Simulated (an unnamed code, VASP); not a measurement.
**One calculation of Lu, two programs**

```
CELL_PARAMETERS angstrom
-1.95411 1.95411 1.95411
1.95411 -1.95411 1.95411
1.95411 1.95411 -1.95411
ATOMIC_POSITIONS crystal
Lu 0.00000 0.00000 0.00000
```

Alike in both runs: task relaxation of cell and atoms; functional r2SCAN; dispersion D3(BJ); k mesh 10 × 10 × 10; occupations fermi-dirac, width 0.05 eV; no spin polarisation.

```csv
,VASP,unnamed code
version,VASP 6.6.1,unnamed code
potentials or method,"VASP PAW PBE potentials, release 64 (Lu)",unnamed-code PAW
plane-wave cutoff (eV),600,500
valence electrons in the cell,25,25
```

```csv
,VASP,unnamed code,unnamed code less VASP
"gap on the k mesh at the Fermi level, each at its own relaxed structure (eV)",none,none,-
relaxed volume (Å³/atom),29.02,28.90,-0.121
relaxed length of the cell vector where the two differ most in proportion (Å),3.353,3.348,-0.0047
```

VASP's potentials were made for PBE, not for r2SCAN. A gap of «none» marks a metal or a gap that the smearing closes.

Spin-orbit coupling is off throughout. Noted on the unnamed code's run: the plane-wave basis is chosen anew once the cell has moved, so the energies of steps on either side of that aren't comparable.

Cost of the runs:

|  | VASP | unnamed code |
| --- | --- | --- |
| wall time | not given | 4.9 s |
| run on | 1 core | 2 threads |
| processor | Intel Xeon 6975P-C (Granite Rapids) | Intel Xeon Platinum 8488C (Sapphire Rapids) |
| launch command | `mpirun -np 1 vasp_std > vasp.out` | `dft run input.yaml --threads 2 --pin off --max-ram 5632MiB --backend cpu --events-out ev --progress --plain --runs-dir out` |

Each time is that of a single run on a shared host, so it is rough. The unnamed code's time covers its whole relaxation, of 3 steps. The unnamed code was a development build.
